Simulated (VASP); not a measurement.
Set up this calculation in VASP 6.6.1, as the native input.

| Quantity | Value |
| --- | --- |
| Task | single point |
| Functional | PBEsol |
| Potentials or basis | VASP PAW PBE potentials, release 64 (B, N, H) |
| Cutoff | 520 eV |
| k mesh | 2 × 2 × 1 |
| Occupations | fermi-dirac, width 0.05 eV |
| Spin | collinear spin, ferromagnetic start |
| Starting moments | [0.0, 0.0, 0.0, 0.0, 0.0, 0.0, 0.0, 0.0, 0.0, 0.0, 0.0, 0.0, 0.0, 0.0, 0.0, 0.0, 0.0, 0.0, 1.0] μB |
| Dipole correction | no |
| Further INCAR settings | LREAL = Auto; ALGO = Normal; EDIFF = 1e-06; NBANDS = 56 |

The structure of B9HN9 lies in POSCAR:

```
B9HN9
1.0
    7.5300000000      0.0000000000      0.0000000000
   -3.7650000000      6.5211710000      0.0000000000
    0.0000000000      0.0000000000     12.0000000000
B N H
9 9 1
Direct
    0.0178503362      0.0032969539      0.1061750000
    0.0104532026      0.3358599245      0.0693166667
   -0.0141570542      0.6562011639      0.0839916667
    0.3118201127     -0.0242747813      0.0945916667
    0.3367813265      0.3319955879      0.0672500000
    0.3287492216      0.6754001697      0.0918416667
    0.6645367522      0.0097375149      0.0837083333
    0.6507356637      0.3261990830      0.0633083333
    0.6689969547      0.6726552639      0.0697416667
    0.2257061830      0.1057018747      0.0901250000
    0.2412904626      0.4410404205      0.0809416667
    0.1903801067      0.7636818602      0.0818583333
    0.5519394096      0.1062692575      0.0681500000
    0.5628670154      0.4528787851      0.0692750000
    0.5461773995      0.7843069903      0.0881000000
    0.9072114488      0.1139979307      0.0803916667
    0.8926060203      0.4460088533      0.0719916667
    0.8865070949      0.7849663810      0.1003500000
    0.1158019019      0.0137551983      0.2367083333
```

These files were run (other wordings do the same):

INCAR

```
PREC = Accurate
ENCUT = 520
EDIFF = 1E-6
ISMEAR = -1
SIGMA = 0.05
LREAL = Auto
LASPH = T
NELM = 150
ALGO = Normal
ISIF = 2
LWAVE = F
LCHARG = F
ISPIN = 2
MAGMOM = 0 0 0 0 0 0 0 0 0 0 0 0 0 0 0 0 0 0 1
LORBIT = 11
GGA = PS
NBANDS = 56
```

KPOINTS

```
Automatic mesh
0
Gamma
  2 2 1
```

Potentials or basis: VASP PAW PBE potentials, release 64 (B, N, H).

Command:

```bash
$ cat potpaw_PBE.64/B/POTCAR potpaw_PBE.64/N/POTCAR potpaw_PBE.64/H/POTCAR > POTCAR
$ mpirun -np 1 vasp_std > vasp.out
```

It gave:

```
Largest force                                         : 7.421 eV/Å
Band gap on the k mesh                                : 1.82 eV, indirect (least direct gap 1.87 eV)
Net moment                                            : 1.00 μB per cell
Site moments                                          : B -0.02, -0.00, +0.00, +0.01; N +0.13, +0.01, +0.00, +0.04; H +0.29 μB
Valence electrons inside the program's atomic spheres : B 2.26, 2.05, 2.35, 2.13, 2.21, 2.04, 2.10; N 4.04, 3.98, 4.09, 4.02, 3.95, 3.90, 3.96; H 0.42
```

Caveat: the k points lie up to 0.48 Å⁻¹ apart; the PAW data sets were made with another functional, which shifts forces and pressure a little.

Run time: 5.4 min on 1 thread of Intel(R) Xeon(R) 6975P-C (Granite Rapids) (shared host), peak memory 0.89 GiB.
